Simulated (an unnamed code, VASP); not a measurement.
## Two plane-wave programs on AgI

```
Ag I
1.0
     4.59522    0.00000    0.00000
    -2.29761    3.97958    0.00000
     0.00000    0.00000    7.53495
Ag I
2 2
Direct
  0.33333 0.66667 0.00000
  0.66667 0.33333 0.50000
  0.33333 0.66667 0.37500
  0.66667 0.33333 0.87500
```

Alike in both runs: task relaxation of cell and atoms; functional PBE; k mesh 8 × 8 × 6; occupations gaussian, width 0.05 eV; no spin polarisation.

|  | VASP | unnamed code |
| --- | --- | --- |
| version | VASP 6.6.1 | unnamed code |
| potentials or method | VASP PAW PBE potentials, release 64 (Ag, I) | scalar-relativistic, plane waves, PAW |
| plane-wave cutoff (eV) | 500 | 420 |
| valence electrons in the cell | 36 | 72 |

```csv
,VASP,unnamed code,unnamed code less VASP
"gap on the k mesh at the Fermi level, each at its own relaxed structure (eV)",1.37,1.37,-0.002
relaxed volume (Å³/atom),36.36,36.42,+0.056
relaxed length of the cell vector where the two differ most in proportion (Å),4.681,4.685,+0.0038
```

VASP's potentials hold 36 valence electrons a cell and the unnamed code's 72, so a difference there can come from the potentials and not from the codes.

Neither program's run includes spin-orbit coupling.

How long it took:

|  | VASP | unnamed code |
| --- | --- | --- |
| wall time | not given | 86 s |
| run on | 1 core | 2 threads |
| processor | virtual AMD Turin | Arm Neoverse V2 |
| launch command | `mpirun -np 1 vasp_std > vasp.out` | `dft run input.yaml --threads 2 --pin off --max-ram 2662MiB --backend cpu --events-out ev --progress --plain --runs-dir out` |

Each run was timed once on a shared host, so it is rough. The unnamed code's time covers its whole relaxation, of 6 steps. The unnamed code was a development build.
